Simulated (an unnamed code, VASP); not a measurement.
# Hg: VASP beside the unnamed code

File INCAR:

```
PREC = Accurate
ENCUT = 600
EDIFF = 1E-6
ISMEAR = -1
SIGMA = 0.1
LREAL = F
LASPH = T
NELM = 80
ALGO = Normal
ISIF = 3
LWAVE = F
LCHARG = F
GGA = B5
ALDAX = 1.0
AGGAX = 1.0
AGGAC = 1.0
ALDAC = 0.0
IBRION = 2
NSW = 80
EDIFFG = -0.01
```

File KPOINTS:

```
regular mesh
0
Gamma
  5 5 5
```

File POSCAR:

```
Hg
1.0
    5.6937108959      0.0000000000      0.0000000000
    0.0000000000      5.6937108959      0.0000000000
    0.0000000000      0.0000000000      5.6937108959
Hg
8
Direct
    0.0000000000      0.0000000000      0.0000000000
    0.5000000000      0.5000000000      0.5000000000
    0.2500000000      0.0000000000      0.5000000000
    0.7500000000      0.0000000000      0.5000000000
    0.5000000000      0.2500000000      0.0000000000
    0.5000000000      0.7500000000      0.0000000000
    0.0000000000      0.5000000000      0.2500000000
    0.0000000000      0.5000000000      0.7500000000
```

Input for the unnamed code:

```yaml
crystal:
  lattice:
    - [5.6937108959, 0.0, 0.0]
    - [0.0, 5.6937108959, 0.0]
    - [0.0, 0.0, 5.6937108959]
  atoms:
    - { symbol: Hg, position: [0.0, 0.0, 0.0] }
    - { symbol: Hg, position: [0.5, 0.5, 0.5] }
    - { symbol: Hg, position: [0.25, 0.0, 0.5] }
    - { symbol: Hg, position: [0.75, 0.0, 0.5] }
    - { symbol: Hg, position: [0.5, 0.25, 0.0] }
    - { symbol: Hg, position: [0.5, 0.75, 0.0] }
    - { symbol: Hg, position: [0.0, 0.5, 0.25] }
    - { symbol: Hg, position: [0.0, 0.5, 0.75] }
hamiltonian:
  xc: blyp
  pseudopotentials:
    kind: paw
    paw:
      Hg: "pseudopotentials/Hg.paw"
basis:
  ecutwfc: 420
  fft_grid_basis: typed
kpoints:
  mp_grid: { grid: [5, 5, 5], shift: [0, 0, 0] }
magnetization:
  spin_polarized: false
scf:
  occupations: { method: fermi_dirac, width: 0.1 }
relax:
  max_steps: 60
  f_tol: 0.01
  cell: {}
output:
  write_density: true
  write_potential: true
  elf: true
  volumetric_format: npy
```

Alike in both runs: task relaxation of cell and atoms; functional BLYP; k mesh 5 × 5 × 5; occupations fermi-dirac, width 0.1 eV; no spin polarisation.

|  | VASP | unnamed code |
| --- | --- | --- |
| version | VASP 6.6.1 | unnamed code |
| potentials or method | VASP PAW PBE potentials, release 64 (Hg), cutoff 600 eV | plane waves (420 eV) with PAW, scalar-relativistic |
| valence electrons in the cell | 96 | 160 |

```tsv
	VASP	unnamed code	unnamed code less VASP
gap on the k mesh at the Fermi level, each at its own relaxed structure (eV)	2.76	4.81	+2.045
relaxed volume (Å³/atom)	49.89	142.42	+92.534
relaxed length of the cell vector where the two differ most in proportion (Å)	7.363	10.445	+3.0819
```

VASP's potentials were made for PBE, not for BLYP. One of these differences is far larger than is usual between the two programs; its cause wasn't traced. VASP's potentials hold 96 valence electrons a cell and the unnamed code's 160, so a difference there can come from the potentials and not from the codes. The unnamed code's warnings: xc potential rough in thin density.

Spin-orbit coupling is off throughout. Noted on VASP's run: the volume moved by over 15 %.

Time and hardware:

- unnamed code: 217 s of wall time on 4 threads of an Arm Neoverse V1, started by `dft run input.yaml --threads 4 --pin off --max-ram 8192MiB --backend cpu --events-out ev --progress --plain --runs-dir out`.

Each run was timed once on a host shared with other jobs, which can slow it. The unnamed code's time covers its whole relaxation, of 33 steps. The unnamed code was a development build.
